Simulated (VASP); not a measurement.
# MgO (Fm-3m) in VASP: single point with PBE

Aim: the single point of MgO with PBE.

Program: VASP 6.6.1. These are calculated values, not measurements. Logs are shortened: lines on timing, memory, paths and dates and some standing lists are left out, and cuts for length are marked.

## 1. The cell of the first run

It takes space group Fm-3m (No. 225, cubic). The conventional cell has a = 4.254 Å, b = 4.254 Å, c = 4.254 Å, α = 90.00°, β = 90.00°, γ = 90.00°. Mg (site symmetry m-3m) has 6 O at 2.13 Å within 2.8 Å. Within 2.8 Å of O (site symmetry m-3m) lie 6 Mg at 2.13 Å.

## 2. Single point, PBE

File INCAR:

```
  ALGO = Normal
  EDIFF = 1E-6
  ENCUT = 840
  GGA = PE
  GGA_COMPAT = False
  ISIF = 2
  ISMEAR = 0
  LASPH = True
  LCHARG = False
  LREAL = False
  LWAVE = False
  NBANDS = 15
  NELM = 120
  PREC = Accurate
  SIGMA = 0.02
```

File KPOINTS:

```
k-points
0
Gamma
  10 10 10
```

File POSCAR:

```
MgO
1.0
    0.0000000000      2.1272184804      2.1272184804
    2.1272184804      0.0000000000      2.1272184804
    2.1272184804      2.1272184804      0.0000000000
Mg O
1 1
Direct
    0.0000000000      0.0000000000      0.0000000000
    0.5000000000      0.5000000000      0.5000000000
```

Potentials or basis: VASP PAW PBE potentials, release 64 (Mg_sv, O).

Started as:

```
$ cat potpaw_PBE.64/Mg_sv/POTCAR potpaw_PBE.64/O/POTCAR > POTCAR
$ mpirun -np 1 vasp_std > vasp.out
```

OUTCAR:

```text
EDIFF = 1E-6
   ENCUT = 840
   GGA = PE
   ISIF = 2
   ISMEAR = 0
   LASPH = True
   LREAL = False
   NELM = 120
   PREC = Accurate

 ion  position               nearest neighbor table
   1  0.000  0.000  0.000-   2 2.13   2 2.13   2 2.13   2 2.13   2 2.13   2 2.13
   2  0.500  0.500  0.500-   1 2.13   1 2.13   1 2.13   1 2.13   1 2.13   1 2.13

  LATTYP: Found a face centered cubic cell.
 ALAT       =     4.2544369608

  Lattice vectors:

 A1 = (   0.0000000000,   2.1272184804,   2.1272184804)
 A2 = (   2.1272184804,   0.0000000000,   2.1272184804)
 A3 = (   2.1272184804,   2.1272184804,   0.0000000000)

Analysis of symmetry for initial positions (statically):
=====================================================================
 Subroutine PRICEL returns:
 Original cell was already a primitive cell.

 Routine SETGRP: Setting up the symmetry group for a
 face centered cubic supercell.

 Subroutine GETGRP returns: Found 48 space group operations
 (whereof 48 operations were pure point group operations)
 out of a pool of 48 trial point group operations.

The static configuration has the point symmetry O_h .

Analysis of symmetry for dynamics (positions and initial velocities):
=====================================================================
 Subroutine PRICEL returns:
 Original cell was already a primitive cell.

 Routine SETGRP: Setting up the symmetry group for a
 face centered cubic supercell.

 Subroutine GETGRP returns: Found 48 space group operations
 (whereof 48 operations were pure point group operations)
 out of a pool of 48 trial point group operations.

The dynamic configuration has the point symmetry O_h .

 Subroutine INISYM returns: Found 48 space group operations
 (whereof 48 operations are pure point group operations),
 and found     1 'primitive' translations

----------------------------------------------------------------------------------------

                                     Primitive cell

  volume of cell :      19.2516

  direct lattice vectors                    reciprocal lattice vectors
     0.000000000  2.127218480  2.127218480    -0.235048729  0.235048729  0.235048729
     2.127218480  0.000000000  2.127218480     0.235048729 -0.235048729  0.235048729
     2.127218480  2.127218480  0.000000000     0.235048729  0.235048729 -0.235048729

  length of vectors
     3.008341225  3.008341225  3.008341225     0.407116341  0.407116341  0.407116341

  position of ions in fractional coordinates (direct lattice)
     0.000000000  0.000000000  0.000000000
     0.500000000  0.500000000  0.500000000

  ion indices of the primitive-cell ions
   primitive index   ion index
                 1           1
                 2           2

----------------------------------------------------------------------------------------

 KPOINTS: k-points

Automatic generation of k-mesh.
 Grid dimensions read from file:
 generate k-points for:   10   10   10

 Generating k-lattice:

  Cartesian coordinates                     Fractional coordinates (reciprocal lattice)
    -0.023504873  0.023504873  0.023504873     0.100000000  0.000000000  0.000000000
     0.023504873 -0.023504873  0.023504873     0.000000000  0.100000000  0.000000000
     0.023504873  0.023504873 -0.023504873     0.000000000  0.000000000  0.100000000

  Length of vectors
     0.040711634  0.040711634  0.040711634

  Shift w.r.t. Gamma in fractional coordinates (k-lattice)
     0.000000000  0.000000000  0.000000000

 Subroutine IBZKPT returns following result:
 ===========================================

 Found     47 irreducible k-points:

 Following reciprocal coordinates:
            Coordinates               Weight
  0.000000  0.000000  0.000000      1.000000
  0.100000  0.000000  0.000000      8.000000
  0.200000  0.000000  0.000000      8.000000
  0.300000  0.000000  0.000000      8.000000
  0.400000  0.000000  0.000000      8.000000
  0.500000  0.000000  0.000000      4.000000
[... 16 lines left out ...]
  0.300000  0.300000  0.000000      6.000000
  0.400000  0.300000  0.000000     24.000000
 [... further k-points ...]
   k-points           NKPTS =     47   k-points in BZ     NKDIM =     47   number of bands    NBANDS=     15
   number of dos      NEDOS =    301   number of ions     NIONS =      2
   total plane-waves  NPLWV =  21952
   dimension x,y,z NGX =    28 NGY =   28 NGZ =   28
   dimension x,y,z NGXF=    56 NGYF=   56 NGZF=   56
   ions per type =               1   1
   NGX,Y,Z   is equivalent  to a cutoff of  15.47, 15.47, 15.47 a.u.
   NGXF,Y,Z  is equivalent  to a cutoff of  30.95, 30.95, 30.95 a.u.
 SYSTEM =  unknown system
   PREC   = accura    normal or accurate (medium, high low for compatibility)
   ISTART =      0    job   : 0-new  1-cont  2-samecut
   ICHARG =      2    charge: 1-file 2-atom 10-const
   ISPIN  =      1    spin polarized calculation?
   LNONCOLLINEAR =      F non collinear calculations
   LSORBIT =      F    spin-orbit coupling
   LASPH  =      T    aspherical Exc in radial PAW
   ENCUT  =  840.0 eV  61.74 Ry    7.86 a.u.   7.11  7.11  7.11*2*pi/ulx,y,z
   NELM   =    120;   NELMIN=  2; NELMDL= -5     # of ELM steps
   EDIFF  = 0.1E-05   stopping-criterion for ELM
   LREAL  =      F    real-space projection
   EDIFFG = 0.1E-04   stopping-criterion for IOM
   NSW    =      0    number of steps for IOM
   IBRION =     -1    ionic relax: 0-MD 1-quasi-New 2-CG
   NFREE  =      0    steps in history (QN), initial steepest desc. (CG)
   ISIF   =      2    stress and relaxation
   ISYM   =      2    0-nonsym 1-usesym 2-fastsym
   POTIM  = 0.5000    time-step for ionic-motion
   TEBEG  =    0.0;   TEEND  =   0.0 temperature during run
   PSTRESS=    0.0 pullay stress
   NELECT =      16.0000    total number of electrons
   NUPDOWN=      -1.0000    fix difference up-down
   EMIN   =  10.00;   EMAX   =-10.00  energy-range for DOS
   EFERMI =   0.00;   METHOD = LEGACY
   ISMEAR =     0;   SIGMA  =   0.02  broadening in eV -4-tet -1-fermi 0-gaus
   EFERMI_NEDOS =   21; number of points for ismear=-14 and -15
   IALGO  =     38    algorithm
   IMIX   =      4    mixing-type and parameters
     AMIX     =   0.40;   BMIX     =  1.00
     AMIX_MAG =   1.60;   BMIX_MAG =  1.00
  volume/ion in A,a.u.               =       9.63        64.96
  Fermi-wavevector in a.u.,A,eV,Ry     =   1.539192  2.908651 32.233716  2.369111
  Thomas-Fermi vector in A             =   2.645454
   LORBIT       =      0    0 simple, 1 ext, 2 COOP (PROOUT), +10 PAW based schemes
   GGA     = PE    functional components
   LHFCALC =     F    Hartree Fock is set to
   AEXX    =    0.0000 exact exchange contribution
   IVDW    =     0    specifies the selected vdW correction
   LEPSILON=     F    determine dielectric tensor
   LRPA    =     F    only Hartree local field effects (RPA)
 non-spin polarized calculation
 Gauss-broadening in eV      SIGMA  =   0.02
  energy-cutoff  :      840.00
  volume of cell :       19.25
 maximum number of plane-waves:      1090
   NGX = 15   NGY = 15   NGZ = 15

 number of electron      15.9999997 magnetization

 Free energy of the ion-electron system (eV)
  ---------------------------------------------------
  ext. energy  EPLUGINS =         0.00000000
  ---------------------------------------------------
  free energy    TOTEN  =       -11.88483641 eV

  energy without entropy =      -11.88483641  energy(sigma->0) =      -11.88483641

 E-fermi :   2.8005     XC(G=0): -11.2409

 val. band max:        2.7031117122   @ k =   0.0000   0.0000   0.0000
 cond. band min:       7.1569083933   @ k =   0.0000   0.0000   0.0000
 fundamental gap:      4.4537966811
 Fermi energy:         2.8004688023

 k-point     1 :       0.0000    0.0000    0.0000
  band No.  band energies     occupation
      1     -69.6704      2.00000
      2     -36.3986      2.00000
      3     -36.3986      2.00000
      4     -36.3986      2.00000
      5     -14.3954      2.00000
      6       2.7031      2.00000
      7       2.7031      2.00000
      8       2.7031      2.00000
      9       7.1569      0.00000
     10      18.3380      0.00000
     11      18.3380      0.00000
     12      18.3380      0.00000
     13      22.1722      0.00000
     14      23.9195      0.00000
     15      23.9195      0.00000

 k-point     2 :       0.1000    0.0000    0.0000
  band No.  band energies     occupation
      1     -69.6695      2.00000
      2     -36.4059      2.00000
      3     -36.3993      2.00000
      4     -36.3993      2.00000
      5     -14.2926      2.00000
      6       2.0585      2.00000
      7       2.6389      2.00000
      8       2.6389      2.00000
      9       7.7880      0.00000
     10      17.0968      0.00000
     11      18.5670      0.00000
     12      18.5670      0.00000
     13      23.1583      0.00000
     14      23.1583      0.00000
     15      23.7762      0.00000

 k-point     3 :       0.2000    0.0000    0.0000
  band No.  band energies     occupation
      1     -69.6677      2.00000
      2     -36.4252      2.00000
      3     -36.4013      2.00000
      4     -36.4013      2.00000
      5     -14.0108      2.00000
      6       0.7695      2.00000
      7       2.4760      2.00000
      8       2.4760      2.00000
      9       8.9861      0.00000
     10      15.5766      0.00000
     11      19.0156      0.00000
     12      19.0156      0.00000
     13      22.4611      0.00000
     14      22.4611      0.00000
     15      24.5353      0.00000

 k-point     4 :       0.3000    0.0000    0.0000
  band No.  band energies     occupation
      1     -69.6655      2.00000
      2     -36.4489      2.00000
      3     -36.4038      2.00000
      4     -36.4038      2.00000
      5     -13.6329      2.00000
      6      -0.5075      2.00000
      7       2.2842      2.00000
      8       2.2842      2.00000
      9       9.9497      0.00000
     10      14.8349      0.00000
     11      19.0847      0.00000
     12      19.0847      0.00000
     13      22.9057      0.00000
     14      22.9057      0.00000
     15      23.9263      0.00000
[... 307 lines left out ...]
 k-point    22 :      -0.2000    0.2000    0.0000
  band No.  band energies     occupation
      1     -69.6647      2.00000
      2     -36.4447      2.00000
      3     -36.4179      2.00000
      4     -36.4031      2.00000
      5     -13.5247      2.00000
      6      -0.3179      2.00000
      7       1.4213      2.00000
      8       2.2820      2.00000
      9      10.8703      0.00000
     10      14.4491      0.00000
     11      17.5043      0.00000
     12      20.1635      0.00000
     13      20.9610      0.00000
     14      23.7239      0.00000
     15      27.0519      0.00000

 k-point    23 :       0.3000    0.3000    0.0000
  band No.  band energies     occupation
      1     -69.6637      2.00000
      2     -36.4430      2.00000
      3     -36.4153      2.00000
      4     -36.4153      2.00000
      5     -13.4524      2.00000
      6      -0.3597      2.00000
      7       1.8017      2.00000
      8       1.8017      2.00000
      9      11.2571      0.00000
     10      13.0777      0.00000
     11      16.8314      0.00000
     12      20.2919      0.00000
     13      20.2919      0.00000
     14      26.5183      0.00000
     15      29.4963      0.00000

 k-point    24 :       0.4000    0.3000    0.0000
  band No.  band energies     occupation
      1     -69.6623      2.00000
      2     -36.4525      2.00000
      3     -36.4203      2.00000
      4     -36.4181      2.00000
      5     -13.2225      2.00000
      6      -0.7601      2.00000
      7       1.4496      2.00000
      8       1.6599      2.00000
      9      11.9991      0.00000
     10      12.7910      0.00000
     11      16.0106      0.00000
     12      20.5082      0.00000
     13      20.7083      0.00000
     14      27.2285      0.00000
     15      29.1031      0.00000

 [... further k-points ...]

------------------------ aborting loop because EDIFF is reached ----------------------------------------

  FORCE on cell =-STRESS in cart. coord.  units (eV):
  Direction    XX          YY          ZZ          XY          YZ          ZX
  --------------------------------------------------------------------------------------
  -------------------------------------------------------------------------------------
  Total       -0.0032785     -0.0032785     -0.0032785      0.0000000      0.0000000     -0.0000000
  in kB       -0.2728444     -0.2728444     -0.2728444      0.0000000      0.0000000     -0.0000000
  external PRESSURE =      -0.2728444 kB  Pullay stress =       0.0000000 kB

 VOLUME and BASIS-vectors are now :
 -----------------------------------------------------------------------------
  energy-cutoff  :      840.00
  volume of cell :       19.25
      direct lattice vectors                 reciprocal lattice vectors
     0.000000000  2.127218480  2.127218480    -0.235048729  0.235048729  0.235048729
     2.127218480  0.000000000  2.127218480     0.235048729 -0.235048729  0.235048729
     2.127218480  2.127218480  0.000000000     0.235048729  0.235048729 -0.235048729

 POSITION                                       TOTAL-FORCE (eV/Angst)
 -----------------------------------------------------------------------------------
      0.00000      0.00000      0.00000         0.000000      0.000000      0.000000
      2.12722      2.12722      2.12722        -0.000000     -0.000000     -0.000000
 -----------------------------------------------------------------------------------
    total drift:                                0.000000      0.000000      0.000000

  FREE ENERGIE OF THE ION-ELECTRON SYSTEM (eV)
  ---------------------------------------------------
  free  energy   TOTEN  =       -11.8848364096 eV

  energy  without entropy=      -11.8848364096  energy(sigma->0) =      -11.88483641
```

Run time: 32 s. Hardware: 1 thread of Intel Xeon Platinum 8375C at 2.90GHz (Ice Lake), shared host; peak memory 0.17 GiB.

Results:

| Quantity | Value |
| --- | --- |
| Free energy | -11.8848 eV |
| Pressure | 0.0 GPa |
| Band gap on the k mesh | 4.45 eV |

Levels at points of the mesh, in eV from the valence-band top:
```tsv
k point	band 5	band 6	band 7	band 8	band 9	band 10	band 11	band 12
(0.00, 0.00, 0.00)	-17.10	0.00	0.00	0.00	4.45	15.63	15.63	15.63
(0.50, 0.00, 0.00)	-15.86	-4.48	-0.62	-0.62	7.72	12.28	16.03	16.03
(0.50, 0.50, 0.00)	-15.65	-3.93	-1.30	-1.30	9.09	9.68	12.79	18.54
```
